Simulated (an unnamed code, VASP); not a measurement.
# One calculation of CsCl, two programs

```
Cs Cl
1.0
     0.00000    3.54510    3.51000
     3.54510    0.00000    3.51000
     3.54510    3.54510    0.00000
Cs Cl
1 1
Direct
  0.00000 0.00000 0.00000
  0.50000 0.50000 0.50000
```

Change from the starting cell: equal xx and yy strain of +1 %, PAW files.

Alike in both runs: task electric field gradients; functional LDA; k mesh 6 × 6 × 6; occupations fermi-dirac, width 0.02 eV; no spin polarisation.

|  | VASP | unnamed code |
| --- | --- | --- |
| version | VASP 6.6.1 | unnamed code |
| potentials or method | VASP PAW LDA potentials, release 64 (Cs_sv, Cl) | PAW with the unnamed code's default frozen-core files, scalar-relativistic |
| plane-wave cutoff (eV) | 400 | 420 |
| valence electrons in the cell | 16 | 16 |

```tsv
	VASP	unnamed code	unnamed code less VASP
gap on the k mesh at the Fermi level (eV)	4.41	4.41	-0.002
pressure (GPa)	-1.9	-1.9	-0.02
traceless stress, the component that is largest in VASP (GPa)	0.11	0.11	-0.005
size of Vzz on the site where it differs most (V/Å²)	6.5	6.6	+0.09
```

LDA's correlation is that of Perdew and Zunger in VASP and of Perdew and Wang (1992) in the unnamed code.

Neither program's run includes spin-orbit coupling.

How long it took:

|  | VASP | unnamed code |
| --- | --- | --- |
| wall time | not given | 3.4 s |
| run on | 1 core | 1 thread |
| processor | Intel Xeon 8259CL | Arm Neoverse V2 |
| launch command | `mpirun -np 1 vasp_std > vasp.out` | `dft run input.yaml --threads 1 --pin off --max-ram 3072MiB --backend cpu --events-out ev --progress --plain --runs-dir out` |

Each time is that of a single run on a host shared with other jobs, which can slow it. A run may also have computed things that aren't shown. The unnamed code was a development build. These times show the scale of the cost.
